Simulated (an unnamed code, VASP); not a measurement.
# CdPtC2N2: VASP beside the unnamed code

Contents of INCAR:

```
ALGO = Normal ; EDIFF = 1E-6
EDIFFG = -0.04 ; ENCUT = 600
GGA = PE ; IBRION = 2
ISIF = 3 ; ISMEAR = 0
LASPH = True ; LCHARG = False
LREAL = False ; LWAVE = False
NELM = 60 ; NSW = 90
PREC = Accurate ; SIGMA = 0.1
```

The input KPOINTS:

```
k-points
0
Gamma
  4 4 2
```

POSCAR

```
CdPtC2N2
1.0
    4.0679659400      0.0000000000      0.0000000000
    1.5708469600      4.3371149700      0.0000000000
    0.6830473000      1.7845939000      8.1548312900
Cd Pt C N
1 1 2 2
Direct
    0.0000000000      0.0000000000      0.0000000000
    0.5000000000      0.5000000000      0.5000000000
    0.8067973400      0.1932026600      0.1932026600
    0.1932026600      0.8067973400      0.8067973400
    0.6938302600      0.3061697400      0.3061697400
    0.3061697400      0.6938302600      0.6938302600
```

Input for the unnamed code:

```yaml
crystal:
  lattice:
    - [4.06796594, 0.0, 0.0]
    - [1.57084696, 4.33711497, 0.0]
    - [0.6830473, 1.7845939, 8.15483129]
  atoms:
    - { symbol: Cd, position: [0.0, 0.0, 0.0] }
    - { symbol: Pt, position: [0.5, 0.5, 0.5] }
    - { symbol: C, position: [0.80679734, 0.19320266, 0.19320266] }
    - { symbol: C, position: [0.19320266, 0.80679734, 0.80679734] }
    - { symbol: "N", position: [0.69383026, 0.30616974, 0.30616974] }
    - { symbol: "N", position: [0.30616974, 0.69383026, 0.69383026] }
basis:
  ecutwfc: 420
kpoints:
  mp_grid: { grid: [4, 4, 2] }
hamiltonian:
  xc: pbe
scf:
  occupations: { method: gaussian, width: 0.1 }
  lower_state_search: "off"
output:
  forces: true
  stress: true
  eigenvalues: true
relax:
  adjacent_minimum: "off"
  f_tol: 0.04
  max_steps: 70
  cell: { stress_tol: 0.4 }
```

Alike in both runs: task relaxation of cell and atoms; functional PBE; k mesh 4 × 4 × 2; occupations gaussian, width 0.1 eV; no spin polarisation.

```csv
,VASP,unnamed code
version,VASP 6.6.1,unnamed code
potentials or method,"VASP PAW PBE potentials, release 64 (Cd, Pt, C, N)","scalar-relativistic, plane waves, PAW"
plane-wave cutoff (eV),600,420
valence electrons in the cell,40,56
```

```tsv
	VASP	unnamed code	unnamed code less VASP
gap on the k mesh at the Fermi level, each at its own relaxed structure (eV)	0.63	0.81	+0.178
relaxed volume (Å³/atom)	17.74	17.86	+0.120
relaxed length of the cell vector where the two differ most in proportion (Å)	4.215	4.474	+0.2591
```

One of these differences is far larger than is usual between the two programs; its cause wasn't traced. VASP's potentials hold 40 valence electrons a cell and the unnamed code's 56, so a difference there can come from the potentials and not from the codes.

Spin-orbit coupling is off throughout. Noted on VASP's run: the standard files for N, O and F lose accuracy on very short bonds; the volume moved by over 15 %.

Cost of the runs:

- unnamed code: 93 s of wall time on 1 thread of an Intel Xeon Platinum 8488C (Sapphire Rapids), started by `dft run input.yaml --threads 1 --pin off --max-ram 2560MiB --backend cpu --events-out ev --progress --plain --runs-dir out`.

Each time is that of a single run on a host shared with other jobs, which can slow it. The unnamed code's time covers its whole relaxation, of 23 steps. The unnamed code was a development build. These times show the scale of the cost.
